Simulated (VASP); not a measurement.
# Sr4Ti3MnO12 (P4/mmm) in VASP: single point with PBEsol+U

Aim: the single point of Sr4Ti3MnO12 with PBEsol+U.

Everything below comes from runs of VASP 6.6.1. Logs are shortened: lines on timing, memory, paths and dates and some standing lists are left out, and cuts for length are marked.

### Step 1. The cell of the first run

Symmetry: P4/mmm, No. 123, tetragonal system. Conventional cell: a = 5.520 Å, b = 5.520 Å, c = 7.807 Å, α = 90.00°, β = 90.00°, γ = 90.00°. Within 3.6 Å of Sr (site symmetry 2mm) lie 12 O at 2.75 to 2.78 Å and 2 Mn at 3.37 Å and 6 Ti at 3.37 to 3.39 Å. Mn (site symmetry 4/mmm) has 6 O at 1.92 to 1.93 Å within 2.5 Å. Within 2.6 Å of Ti (site symmetry 4/mmm) lie 6 O at 1.95 to 1.98 Å. Within 2.6 Å of Ti (site symmetry 4/mmm) lie 6 O at 1.94 to 1.98 Å. Within 2.6 Å of Ti (site symmetry 4/mmm) lie 6 O at 1.95 to 1.96 Å. Within 2.5 Å of O (site symmetry 4mm) lie 1 Mn at 1.92 Å and 1 Ti at 1.98 Å. O (site symmetry 4mm) has 2 Ti at 1.94 to 1.96 Å within 2.6 Å. O (site symmetry m2m) has 1 Mn at 1.93 Å and 1 Ti at 1.98 Å within 2.6 Å.

### Step 2. Single point, PBEsol+U

File INCAR:

```
SYSTEM = Sr4Ti3MnO12
  PREC = Accurate
  ENCUT = 520
  EDIFF = 1E-6
  ISMEAR = 0
  SIGMA = 0.05
  LREAL = Auto
  LASPH = .TRUE.
  NELM = 150
  ALGO = Normal
  ISIF = 2
  LWAVE = .FALSE.
  LCHARG = .FALSE.
  LMAXMIX = 4
  LDAU = .TRUE.
  LDAUTYPE = 2
  LDAUL = -1 2 -1 -1
  LDAUU = 0 3.5 0 0
  LDAUJ = 0 0 0 0
  LDAUPRINT = 1
  GGA = PS
  NBANDS = 96
```

File KPOINTS:

```
regular mesh
0
G
  3 3 2
  0 0 0
```

File POSCAR:

```
Sr4Ti3MnO12
1.0
    3.9033639000      3.9033639000      0.0000000000
   -3.9033639000      3.9033639000      0.0000000000
    0.0000000000      0.0000000000      7.8067278000
Sr Mn Ti O
4 1 3 12
Direct
    0.5000000000      0.0000000000      0.2472553929
    0.5000000000      0.0000000000      0.7527446071
    0.0000000000      0.5000000000      0.2472553929
    0.0000000000      0.5000000000      0.7527446071
    0.0000000000      1.0000000000      1.0000000000
    0.0000000000      1.0000000000      0.5000000000
    0.5000000000      0.5000000000      1.0000000000
    0.5000000000      0.5000000000      0.5000000000
    0.0000000000      1.0000000000      0.2458926305
    0.0000000000      1.0000000000      0.7541073695
    0.5000000000      0.5000000000      0.2488968831
    0.5000000000      0.5000000000      0.7511031169
    0.2467607490      0.7532392510      1.0000000000
    0.2498828414      0.7501171586      0.5000000000
    0.7532392510      0.2467607490      1.0000000000
    0.7501171586      0.2498828414      0.5000000000
    0.2467607490      0.2467607490      1.0000000000
    0.2498828414      0.2498828414      0.5000000000
    0.7532392510      0.7532392510      1.0000000000
    0.7501171586      0.7501171586      0.5000000000
```

Potentials or basis: VASP PAW PBE potentials, release 64 (Sr_sv, Mn_pv, Ti_sv, O).

Launch:

```console
cat potpaw_PBE.64/Sr_sv/POTCAR potpaw_PBE.64/Mn_pv/POTCAR potpaw_PBE.64/Ti_sv/POTCAR potpaw_PBE.64/O/POTCAR > POTCAR
mpirun -np 1 vasp_std > vasp.out
```

OUTCAR:

```text
SYSTEM = Sr4Ti3MnO12
   PREC = Accurate
   ENCUT = 520
   EDIFF = 1E-6
   ISMEAR = 0
   LREAL = Auto
   LASPH = .TRUE.
   NELM = 150
   ISIF = 2
   GGA = PS

 ion  position               nearest neighbor table
   1  0.500  0.000  0.247-  13 2.75  15 2.75  17 2.75  19 2.75   9 2.76   9 2.76  11 2.76  11 2.76
                            16 2.78  20 2.78  14 2.78  18 2.78   7 3.37   5 3.37   5 3.37   7 3.37
   2  0.500  0.000  0.753-  13 2.75  15 2.75  17 2.75  19 2.75  10 2.76  10 2.76  12 2.76  12 2.76
                            16 2.78  20 2.78  14 2.78  18 2.78   7 3.37   5 3.37   5 3.37   7 3.37
   3  0.000  0.500  0.247-  13 2.75  15 2.75  17 2.75  19 2.75   9 2.76   9 2.76  11 2.76  11 2.76
                            16 2.78  20 2.78  14 2.78  18 2.78   5 3.37   5 3.37   7 3.37   7 3.37
   4  0.000  0.500  0.753-  13 2.75  15 2.75  17 2.75  19 2.75  10 2.76  10 2.76  12 2.76  12 2.76
                            16 2.78  20 2.78  14 2.78  18 2.78   5 3.37   5 3.37   7 3.37   7 3.37
   5  0.000  0.000  0.000-   9 1.92  10 1.92  13 1.93  15 1.93  17 1.93  19 1.93   3 3.37   4 3.37
                             1 3.37   2 3.37   3 3.37   4 3.37   1 3.37   2 3.37
   6  0.000  0.000  0.500-  14 1.95  16 1.95  18 1.95  20 1.95   9 1.98  10 1.98   3 3.39   4 3.39
                             1 3.39   2 3.39   3 3.39   4 3.39   1 3.39   2 3.39
   7  0.500  0.500  0.000-  11 1.94  12 1.94  13 1.98  15 1.98  17 1.98  19 1.98   3 3.37   4 3.37
                             1 3.37   2 3.37   1 3.37   2 3.37   3 3.37   4 3.37
   8  0.500  0.500  0.500-  14 1.95  16 1.95  18 1.95  20 1.95  11 1.96  12 1.96   3 3.39   4 3.39
                             1 3.39   2 3.39   1 3.39   2 3.39   3 3.39   4 3.39
   9  0.000  0.000  0.246-   5 1.92   6 1.98   1 2.76   3 2.76   3 2.76   1 2.76
  10  0.000  0.000  0.754-   5 1.92   6 1.98   2 2.76   4 2.76   4 2.76   2 2.76
  11  0.500  0.500  0.249-   7 1.94   8 1.96   1 2.76   3 2.76   1 2.76   3 2.76
  12  0.500  0.500  0.751-   7 1.94   8 1.96   2 2.76   4 2.76   2 2.76   4 2.76
  13  0.247  0.753  0.000-   5 1.93   7 1.98   3 2.75   4 2.75   1 2.75   2 2.75
  14  0.250  0.750  0.500-   6 1.95   8 1.95   3 2.78   4 2.78   1 2.78   2 2.78
  15  0.753  0.247  0.000-   5 1.93   7 1.98   3 2.75   4 2.75   1 2.75   2 2.75
  16  0.750  0.250  0.500-   6 1.95   8 1.95   3 2.78   4 2.78   1 2.78   2 2.78
  17  0.247  0.247  0.000-   5 1.93   7 1.98   3 2.75   4 2.75   1 2.75   2 2.75
  18  0.250  0.250  0.500-   6 1.95   8 1.95   3 2.78   4 2.78   1 2.78   2 2.78
  19  0.753  0.753  0.000-   5 1.93   7 1.98   3 2.75   4 2.75   1 2.75   2 2.75
  20  0.750  0.750  0.500-   6 1.95   8 1.95   3 2.78   4 2.78   1 2.78   2 2.78

  LATTYP: Found a simple tetragonal cell.
 ALAT       =     5.5201901663
 C/A-ratio  =     1.4142135624

  Lattice vectors:

 A1 = (   3.9033639000,   3.9033639000,   0.0000000000)
 A2 = (  -3.9033639000,   3.9033639000,   0.0000000000)
 A3 = (   0.0000000000,   0.0000000000,   7.8067278000)
[... 213 lines left out ...]
  o =  0.5724  v =  0.0000  0.0145  0.0000  0.9999  0.0000  0.0000  0.0000  0.0000  0.0000  0.0000      0.0000  0.0000  0.0000  0.0000  0.0000  0.0000  0.0000  0.0000  0.0000  0.0000
  o =  0.5724  v =  0.0000  0.0000  0.0000  0.0000  0.0000  0.0000  0.0145  0.0000  0.9999  0.0000      0.0000  0.0000  0.0000  0.0000  0.0000  0.0000  0.0000  0.0000  0.0000  0.0000
  o =  0.5724  v =  0.0000  0.0000  0.0000  0.0000  0.0000  0.0000 -0.9999 -0.0000  0.0145 -0.0000      0.0000  0.0000  0.0000  0.0000  0.0000  0.0000  0.0000  0.0000  0.0000  0.0000
  o =  0.5724  v =  0.0000 -0.9999 -0.0000  0.0145 -0.0000  0.0000  0.0000  0.0000  0.0000  0.0000      0.0000  0.0000  0.0000  0.0000  0.0000  0.0000  0.0000  0.0000  0.0000  0.0000
  o =  0.6477  v =  1.0000  0.0000  0.0000  0.0000  0.0000  0.0000  0.0000  0.0000  0.0000  0.0000      0.0000  0.0000  0.0000  0.0000  0.0000  0.0000  0.0000  0.0000  0.0000  0.0000
  o =  0.6477  v =  0.0000  0.0000  0.0000  0.0000  0.0000  1.0000  0.0000  0.0000  0.0000  0.0000      0.0000  0.0000  0.0000  0.0000  0.0000  0.0000  0.0000  0.0000  0.0000  0.0000

 number of electron     160.9999968 magnetization

 Free energy of the ion-electron system (eV)
  ---------------------------------------------------
  ext. energy  EPLUGINS =         0.00000000
  ---------------------------------------------------
  free energy    TOTEN  =      -159.49845342 eV

  energy without entropy =     -159.46909834  energy(sigma->0) =     -159.48377588

 E-fermi :   4.5817     XC(G=0): -11.5460

 val. band max:        4.5747609869   @ k =   0.3333   0.3333   0.0000
 cond. band min:       4.5850222856   @ k =   0.3333   0.3333   0.5000
 fundamental gap:      0.0102612987
 Fermi energy:         4.5816571316

 k-point     1 :       0.0000    0.0000    0.0000
  band No.  band energies     occupation
      1     -52.3799      2.00000
      2     -52.3643      2.00000
      3     -52.3023      2.00000
      4     -44.2541      2.00000
      5     -44.0658      2.00000
      6     -44.0658      2.00000
[... 559 lines left out ...]
     91       7.5007      0.00000
     92       7.7443      0.00000
 [bands above 92 left out]

------------------------ aborting loop because EDIFF is reached ----------------------------------------

  FORCE on cell =-STRESS in cart. coord.  units (eV):
  Direction    XX          YY          ZZ          XY          YZ          ZX
  --------------------------------------------------------------------------------------
  -------------------------------------------------------------------------------------
  Total       -8.0588819     -8.0588819     -8.4096175      0.0000000      0.0000000      0.0000000
  in kB      -54.2760528    -54.2760528    -56.6382346      0.0000000      0.0000000      0.0000000
  external PRESSURE =     -55.0634467 kB  Pullay stress =       0.0000000 kB

 VOLUME and BASIS-vectors are now :
 -----------------------------------------------------------------------------
  energy-cutoff  :      520.00
  volume of cell :      237.89
      direct lattice vectors                 reciprocal lattice vectors
     3.903363900  3.903363900  0.000000000     0.128094642  0.128094642  0.000000000
    -3.903363900  3.903363900  0.000000000    -0.128094642  0.128094642  0.000000000
     0.000000000  0.000000000  7.806727800     0.000000000  0.000000000  0.128094642

 POSITION                                       TOTAL-FORCE (eV/Angst)
 -----------------------------------------------------------------------------------
      1.95168      1.95168      1.93026         0.000000     -0.000000     -0.031698
      1.95168      1.95168      5.87647         0.000000     -0.000000      0.031698
     -1.95168      1.95168      1.93026         0.000000     -0.000000     -0.031698
     -1.95168      1.95168      5.87647         0.000000     -0.000000      0.031698
      0.00000      0.00000      0.00000         0.000000     -0.000000     -0.000000
      0.00000      0.00000      3.90336         0.000000     -0.000000     -0.000000
[... 12 lines left out ...]
      0.00000      5.88033      0.00000         0.000000      0.111872     -0.000000
      0.00000      5.85596      3.90336         0.000000     -0.027147     -0.000000
 -----------------------------------------------------------------------------------
    total drift:                                0.000000     -0.000000     -0.000000

  FREE ENERGIE OF THE ION-ELECTRON SYSTEM (eV)
  ---------------------------------------------------
  free  energy   TOTEN  =      -159.4984534231 eV

  energy  without entropy=     -159.4690983389  energy(sigma->0) =     -159.48377588
```

OSZICAR:

```text
N       E                     dE             d eps       ncg     rms          rms(c)
[... 13 lines left out ...]
DAV:  14    -0.159499438218E+03    0.52419E-02   -0.13488E-02  1648   0.704E-01    0.686E-01
DAV:  15    -0.159499144552E+03    0.29367E-03   -0.24017E-03  1608   0.280E-01    0.467E-01
DAV:  16    -0.159498539601E+03    0.60495E-03   -0.10975E-03  1624   0.224E-01    0.164E-01
DAV:  17    -0.159498499537E+03    0.40063E-04   -0.60986E-04  1560   0.109E-01    0.112E-01
DAV:  18    -0.159498472053E+03    0.27485E-04   -0.93353E-05  1528   0.492E-02    0.703E-02
DAV:  19    -0.159498457634E+03    0.14418E-04   -0.28456E-05  1728   0.309E-02    0.332E-02
DAV:  20    -0.159498453277E+03    0.43573E-05   -0.11136E-05  1472   0.253E-02    0.117E-02
DAV:  21    -0.159498453423E+03   -0.14603E-06   -0.69467E-06  1440   0.134E-02
   1 F= -.15949845E+03 E0= -.15948378E+03  d E =-.293551E-01
```

stdout:

```text
POSCAR found type information on POSCAR SrMnTiO
 POSCAR found :  4 types and      20 ions
 scaLAPACK will be used
 -----------------------------------------------------------------------------
|                                                                             |
|                                                                             |
|     You enforced a specific xc type in the INCAR file but a different       |
|     I HOPE YOU KNOW WHAT YOU ARE DOING!                                     |
|                                                                             |
 -----------------------------------------------------------------------------

 LDA part: xc-table for (Slater+PW92), standard interpolation
 POSCAR, INCAR and KPOINTS ok, starting setup
 FFT: planning ... GRIDC
 FFT: planning ... GRID_SOFT
 FFT: planning ... GRID
 WAVECAR not read
 entering main loop
```

It took 6.3 min on 1 thread of Intel Xeon Platinum 8259CL at 2.50GHz (Skylake/Cascade Lake), shared host; peak memory 0.37 GiB.

What came out:

```
Free energy            : -159.4985 eV
Pressure               : -5.5 GPa
Largest force          : 0.265 eV/Å
Band gap on the k mesh : zero (an odd number of electrons rules out a gap without spin polarisation)
```

Forces on the atoms (eV/Å):
```
Sr   0.000  0.000 -0.032
Sr   0.000  0.000  0.032
Sr   0.000  0.000 -0.032
Sr   0.000  0.000  0.032
Mn   0.000  0.000  0.000
Ti   0.000  0.000  0.000
Ti   0.000  0.000  0.000
Ti   0.000  0.000  0.000
O    0.000  0.000 -0.265
O    0.000  0.000  0.265
O    0.000  0.000  0.082
O    0.000  0.000 -0.082
O   -0.112  0.000  0.000
O    0.027  0.000  0.000
O    0.112  0.000  0.000
O   -0.027  0.000  0.000
O    0.000 -0.112  0.000
O    0.000  0.027  0.000
O    0.000  0.112  0.000
O    0.000 -0.027  0.000
```

Stress tensor (GPa, compression positive):
```
-5.43  0.00  0.00
 0.00 -5.43  0.00
 0.00  0.00 -5.66
```

Levels at points of the mesh, in eV from the Fermi level:
```csv
k point,band 77,band 78,band 79,band 80,band 81,band 82,band 83,band 84,band 85,band 86
"(0.00, 0.00, 0.00)",-0.83,-0.76,-0.76,-0.72,-0.27,-0.27,1.19,1.83,1.87,1.87
"(0.00, 0.00, 0.50)",-1.34,-0.84,-0.83,-0.74,0.12,0.12,1.19,1.83,2.11,2.11
```

Eigenvalues of the final occupation matrices:
```
    site  spin  trace               eigenvalues
site 5 d     1   2.48  0.34 0.35 0.57 0.57 0.65
site 5 d     2   2.48  0.34 0.35 0.57 0.57 0.65
```

Caveat: the k points lie up to 0.40 Å⁻¹ apart, too coarse for converged energies and pressures of a metal; the PAW data sets were made with another functional, which shifts forces and pressure a little; an odd number of electrons without spin polarisation forces a metal; a magnetic or distorted state may lie lower; the run has no spin polarisation; U without spin polarisation on a metal has little footing.
